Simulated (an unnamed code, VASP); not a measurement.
## One calculation of RuSe, two programs

POSCAR

```
RuSe
1.0
    0.0409863547      2.7324236492      2.7324236492
    2.7734100039      0.0000000000      2.7734100039
    2.7324236492      2.7324236492      0.0409863547
Ru Se
1 1
Direct
    0.0000000000      0.0000000000      0.0000000000
    0.2500000000      0.2500000000      0.2500000000
```

File INCAR.step1:

```
SYSTEM = RuSe
PREC = Accurate ; ENCUT = 520
ISMEAR = 0 ; SIGMA = 0.05
LREAL = .FALSE. ; LASPH = .TRUE.
NELM = 100 ; NBANDS = 17
GGA = PE ; ALGO = Normal
EDIFF = 1E-4 ; LWAVE = .TRUE.
LCHARG = .FALSE.
```

INCAR.step2

```
SYSTEM = RuSe
PREC = Accurate ; ENCUT = 520
EDIFF = 1E-7 ; ISMEAR = 0
SIGMA = 0.05 ; LREAL = .FALSE.
LASPH = .TRUE. ; NELM = 100
ALGO = Normal ; ISIF = 2
LWAVE = .FALSE. ; LCHARG = .FALSE.
METAGGA = R2SCAN ; LMIXTAU = .TRUE.
NBANDS = 17 ; ISTART = 1
```

File KPOINTS:

```
regular mesh
0
G
  10 10 10
  0 0 0
```

Input for the unnamed code:

```yaml
crystal:
  lattice:
    - [0.0409863547, 2.7324236492, 2.7324236492]
    - [2.7734100039, 0.0, 2.7734100039]
    - [2.7324236492, 2.7324236492, 0.0409863547]
  atoms:
    - { symbol: Ru, position: [0.0, 0.0, 0.0] }
    - { symbol: Se, position: [0.25, 0.25, 0.25] }
basis:
  ecutwfc: 500
  ecutrho_ratio: 4
kpoints:
  mp_grid: { grid: [10, 10, 10] }
hamiltonian:
  xc: r2scan
scf:
  occupations: { method: gaussian, width: 0.05 }
output:
  forces: true
  stress: true
  eigenvalues: true
```

Change from the starting cell: strain e5 = +0.03, atoms carried along.

Alike in both runs: task single point; functional r2SCAN; k mesh 10 × 10 × 10; occupations gaussian, width 0.05 eV; no spin polarisation.

```csv
,VASP,unnamed code
version,VASP 6.6.1,unnamed code
potentials or method,"VASP PAW PBE potentials, release 64 (Ru_pv, Se), cutoff 520 eV","scalar-relativistic, plane waves, PAW"
valence electrons in the cell,20,32
```

```csv
,VASP,unnamed code,unnamed code less VASP
gap on the k mesh at the Fermi level (eV),none,none,-
pressure (GPa),0.2,0.2,-0.08
"traceless stress, the component that is largest in VASP (GPa)",-1.89,-1.88,+0.015
rms of the force components (eV/Å),0.250,0.249,-0.0013
```

VASP's potentials were made for PBE, not for r2SCAN. Atom by atom the forces differ by 0.001 eV/Å (rms over components). A gap of «none» marks a metal or a gap that the smearing closes. With one functional, cell and mesh, what is left measures potentials, basis and numerics. VASP's potentials hold 20 valence electrons a cell and the unnamed code's 32, so a difference there can come from the potentials and not from the codes.

How long it took:

|  | unnamed code | VASP |
| --- | --- | --- |
| wall time | 10 s | not given |
| run on | 2 threads | 1 core |
| processor | Arm Neoverse V2 | Intel Xeon 6975P-C (Granite Rapids) |
| launch command | `dft run input.yaml --threads 2 --pin off --max-ram 2662MiB --backend cpu --events-out ev --progress --plain --runs-dir out` | `mpirun -np 1 vasp_std > vasp.out` |

Each time is that of a single run on a shared host, so it is rough. A time includes anything else that the run computed. The unnamed code was a development build.
